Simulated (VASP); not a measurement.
Wanted: the native input for a VASP 6.6.1 run.

```
Task                   : single point
Functional             : PBE
Potentials or basis    : VASP PAW PBE potentials, release 64 (Mn_pv, F)
Cutoff                 : 520 eV
k mesh                 : 6 × 6 × 8
Occupations            : gaussian, width 0.02 eV
Spin                   : collinear spin, ferromagnetic start
Starting moments       : [4.66, 4.66, 0.0, 0.0, 0.0, 0.0] μB
Hubbard terms          : Mn d U = 3.9 eV
Dipole correction      : no
Further INCAR settings : ALGO = Normal; EDIFF = 1e-06; NBANDS = 40
```

The structure of MnF2 lies in POSCAR:

```
MnF2
1.0
    4.9829021112      0.0000000000      0.0000000000
    0.0000000000      4.9829021112      0.0000000000
    0.0000000000      0.0000000000      3.3663351101
Mn F
2 4
Direct
    0.5000000000      0.5000000000      0.5000000000
    0.0000000000      0.0000000000      0.0000000000
    0.6945803448      0.6945803448      0.0000000000
    0.8054196552      0.1945803448      0.5000000000
    0.3054196552      0.3054196552      0.0000000000
    0.1945803448      0.8054196552      0.5000000000
```

These files were run (other wordings do the same):

INCAR

```
PREC = Accurate
ENCUT = 520
EDIFF = 1E-6
ISMEAR = 0
SIGMA = 0.02
LREAL = F
LASPH = T
NELM = 150
ALGO = Normal
ISIF = 2
LWAVE = F
LCHARG = F
ISPIN = 2
MAGMOM = 4.66 4.66 0 0 0 0
LORBIT = 11
LMAXMIX = 4
LDAU = T
LDAUTYPE = 2
LDAUL = 2 -1
LDAUU = 3.9 0
LDAUJ = 0 0
LDAUPRINT = 1
GGA = PE
NBANDS = 40
```

KPOINTS

```
Automatic mesh
0
Gamma
  6 6 8
```

Potentials or basis: VASP PAW PBE potentials, release 64 (Mn_pv, F).

Run with:

```console
$ cat potpaw_PBE.64/Mn_pv/POTCAR potpaw_PBE.64/F/POTCAR > POTCAR
$ mpirun -np 1 vasp_std > vasp.out
```

Results of the run:

* Pressure: -0.9 GPa
* Band gap on the k mesh: 2.51 eV
* Net moment: 10.00 μB per cell
* Site moments: Mn +4.70; F +0.05 μB
* Valence electrons inside the program's atomic spheres: Mn 11.21; F 6.10

Caveat: the run started ferromagnetic, and an antiferromagnetic order may lie lower in energy.

Run time: 4.4 min on 1 thread of Intel(R) Xeon(R) Processor (Emerald Rapids), with other jobs on the host, peak memory 0.38 GiB.
